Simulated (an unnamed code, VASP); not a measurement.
**Hf2Pd2Se2Br2O3 in VASP and in the unnamed code**

File INCAR:

```
SYSTEM = Hf2Pd2Se2Br2O3
  PREC = Accurate
  ENCUT = 520
  EDIFF = 1E-7
  ISMEAR = -1
  SIGMA = 0.05
  LREAL = .False.
  LASPH = .True.
  NELM = 100
  ALGO = Normal
  ISIF = 2
  LWAVE = .False.
  LCHARG = .False.
  GGA = PE
  NBANDS = 53
```

Contents of KPOINTS:

```
Automatic mesh
0
Gamma
  5 5 4
  0 0 0
```

File POSCAR:

```
Hf2Pd2Se2Br2O3
1.0
    5.7220364189      0.0000000000      0.0000000000
   -0.5189633843      5.8079558645      0.0000000000
   -1.4784601017     -0.8806792838      6.6057352994
Hf Pd Se Br O
2 2 2 2 3
Direct
    0.7454000000      0.3960200000      0.3498900000
    0.2876300000      0.4532200000      0.5940100000
    0.9085400000      0.1329400000      0.8484900000
    0.2524900000      0.9032300000      0.3587400000
    0.6346900000      0.4035500000      0.9371600000
    0.6259700000      0.7817400000      0.5302300000
    0.8527300000      0.9908900000      0.1535500000
    0.2252600000      0.8208400000      0.8622300000
    0.9604000000      0.2892500000      0.5902600000
    0.4323300000      0.2452400000      0.4086400000
    0.0745700000      0.5830800000      0.3668200000
```

Contents of input.yaml:

```yaml
crystal:
  lattice:
    - [5.7220364189, 0.0, 0.0]
    - [-0.5189633843, 5.8079558645, 0.0]
    - [-1.4784601017, -0.8806792838, 6.6057352994]
  atoms:
    - { symbol: Hf, position: [0.7454, 0.39602, 0.34989] }
    - { symbol: Hf, position: [0.28763, 0.45322, 0.59401] }
    - { symbol: Pd, position: [0.90854, 0.13294, 0.84849] }
    - { symbol: Pd, position: [0.25249, 0.90323, 0.35874] }
    - { symbol: Se, position: [0.63469, 0.40355, 0.93716] }
    - { symbol: Se, position: [0.62597, 0.78174, 0.53023] }
    - { symbol: Br, position: [0.85273, 0.99089, 0.15355] }
    - { symbol: Br, position: [0.22526, 0.82084, 0.86223] }
    - { symbol: O, position: [0.9604, 0.28925, 0.59026] }
    - { symbol: O, position: [0.43233, 0.24524, 0.40864] }
    - { symbol: O, position: [0.07457, 0.58308, 0.36682] }
hamiltonian:
  xc: pbe
  pseudopotentials: { kind: paw }
kpoints:
  mp_grid: { grid: [5, 5, 4] }
scf:
  occupations: { method: fermi_dirac, width: 0.05 }
output:
  forces: true
  stress: true
  eigenvalues: true
```

Alike in both runs: task single point; functional PBE; k mesh 5 × 5 × 4; occupations fermi-dirac, width 0.05 eV; no spin polarisation.

|  | VASP | unnamed code |
| --- | --- | --- |
| version | VASP 6.6.1 | unnamed code |
| potentials or method | VASP PAW PBE potentials, release 64 (Hf_pv, Pd, Se, Br, O) | unnamed-code PAW |
| plane-wave cutoff (eV) | 520 | 420 |
| valence electrons in the cell | 84 | 152 |

VASP gave:

- gap on the k mesh at the Fermi level (eV): 0.21
- least direct gap on the mesh (eV): 0.48
- pressure (GPa): 1.5
- traceless stress, the component that is largest in VASP (GPa): -0.16
- rms of the force components (eV/Å): 0.061

Task: What did the unnamed code give for the same quantities?

Result: gap on the k mesh at the Fermi level (eV): 0.23; least direct gap on the mesh (eV): 0.49; pressure (GPa): 2.1; traceless stress, the component that is largest in VASP (GPa): -0.18; rms of the force components (eV/Å): 0.103.

Atom by atom the forces differ by 0.064 eV/Å (rms over components). The functional is the same, so the differences come from potentials, cutoffs and numerics. VASP's potentials hold 84 valence electrons a cell and the unnamed code's 152, so a difference there can come from the potentials and not from the codes.

Neither program's run includes spin-orbit coupling. Noted on the unnamed code's run: odd divisions of the mesh miss points on the zone boundary, where band edges often lie, so the gap on the mesh can be too wide.

Run times:

|  | VASP | unnamed code |
| --- | --- | --- |
| wall time | not given | 17 s |
| run on | 1 core | 8 threads |
| processor | Intel Xeon 8259CL | Arm Neoverse V1 |
| launch command | `mpirun -np 1 vasp_std > vasp.out` | `dft run input.yaml --threads 8 --pin off --max-ram 20480MiB --backend cpu --events-out ev --progress --plain --runs-dir out` |

Each run was timed once on a shared host, so it is rough. A time includes anything else that the run computed. The unnamed code was a development build.
